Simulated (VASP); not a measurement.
## SiC: single point with LDA

Crystal: SiC.

```
Si C
1.0
     3.07600    0.00000    0.00000
    -1.53800    2.66389    0.00000
     0.00000    0.00000    5.04800
Si C
2 2
Direct
  0.38964 0.77928 0.00000
  0.61036 0.22072 0.50000
  0.28225 0.56449 0.38500
  0.71775 0.43551 0.88500
```

This cell differs from its parent crystal: atoms displaced along a vibrational mode.

| Quantity | Value |
| --- | --- |
| Program | VASP 6.6.1 |
| Task | single point |
| Functional | LDA |
| Potentials or basis | VASP PAW LDA potentials, release 64 (Si, C) |
| Cutoff | 520 eV |
| k mesh | 12 × 12 × 6 |
| Occupations | gaussian, width 0.05 eV |
| Spin | no spin polarisation |
| Dipole correction | no |
| Further INCAR settings | ALGO = Normal; EDIFF = 1e-07; NBANDS = 16 |

```yaml
Pressure: -4.8 GPa
Largest_force: 2.245 eV/Å
Band_gap_on_the_k_mesh: 1.10 eV (least direct gap 3.19 eV)
```

Forces in eV/Å, atoms in the order of the input:
```
Si   0.000 -2.130  0.709
Si   0.000  2.130  0.709
C    0.000  0.751 -0.709
C    0.000 -0.751 -0.709
```

Stress tensor (GPa, compression positive):
```
  1.26   0.00   0.00
  0.00 -12.55   0.00
  0.00   0.00  -3.08
```

Levels at points of the mesh, in eV from the valence-band top:
```csv
k point,band 5,band 6,band 7,band 8,band 9,band 10,band 11,band 12
"(0.00, 0.00, 0.00)",-1.82,-1.54,-0.27,0.00,4.26,4.60,5.04,6.30
"(0.50, 0.00, 0.00)",-5.65,-3.76,-3.64,-2.52,2.50,3.93,5.46,5.76
"(0.00, 0.50, 0.00)",-5.67,-3.89,-3.13,-1.81,1.93,2.34,5.74,6.80
"(0.00, 0.00, 0.50)",-1.58,-1.58,-1.18,-1.18,4.90,4.90,6.25,6.25
"(0.50, 0.00, 0.50)",-3.45,-3.45,-2.05,-2.05,2.07,2.07,4.34,4.34
"(0.00, 0.50, 0.50)",-3.02,-3.02,-2.67,-2.67,2.27,2.27,4.51,4.51
```

Run time: 37 s on 1 thread of Intel(R) Xeon(R) 6975P-C (Granite Rapids), on a shared host, peak memory 0.2 GiB.

Caveat: the cell differs from its parent crystal (atoms displaced along a vibrational mode); the stress differs along the axes, from -13 to 1 GPa; forces of over 1 eV/Å act on the atoms, so gaps and moduli don't describe the material at rest. A k mesh can miss the band edges.
